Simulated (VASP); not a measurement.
Wanted: the native input for a VASP 6.6.1 run.

```yaml
Task: single point
Functional: LDA
Potentials_or_basis: VASP PAW LDA potentials, release 64 (In_d, Sb)
Cutoff: 500 eV
k_mesh: 4 × 4 × 4
Occupations: fermi-dirac, width 0.02 eV
Spin: no spin polarisation
Dipole_correction: no
Further_INCAR_settings: ALGO = Normal; EDIFF = 1e-06; NBANDS = 16
```

The structure of InSb lies in POSCAR:

```
InSb
1.0
    0.0000000000      3.2795130136      3.2795130136
    3.2795130136      0.0000000000      3.2795130136
    3.2795130136      3.2795130136      0.0000000000
In Sb
1 1
Direct
    0.0000000000      0.0000000000      0.0000000000
    0.2500000000      0.2500000000      0.2500000000
```

These files were run (other wordings do the same):

INCAR

```
ALGO = Normal
EDIFF = 1E-6
ENCUT = 500
GGA = CA
GGA_COMPAT = F
ISIF = 2
ISMEAR = -1
LASPH = T
LCHARG = T
LELF = T
LREAL = F
LVHAR = T
LWAVE = F
NBANDS = 16
NELM = 120
PREC = Accurate
SIGMA = 0.02
```

KPOINTS

```
k-points
0
Gamma
  4 4 4
```

Potentials or basis: VASP PAW LDA potentials, release 64 (In_d, Sb).

Run with:

```bash
$ cat potpaw_LDA.64/In_d/POTCAR potpaw_LDA.64/Sb/POTCAR > POTCAR
$ mpirun -np 1 vasp_std > vasp.out
```

It gave:

```
Pressure               : -1.6 GPa
Band gap on the k mesh : zero (filled and empty bands touch)
```

Caveat: the k points lie up to 0.41 Å⁻¹ apart; semilocal functionals underestimate gaps, and a narrow one can read as zero; spin-orbit coupling is left out, which moves the levels of the heavy elements.

It took 17 s on 1 thread of Intel Xeon 8481C, with other jobs on the host, peak memory 0.17 GiB.
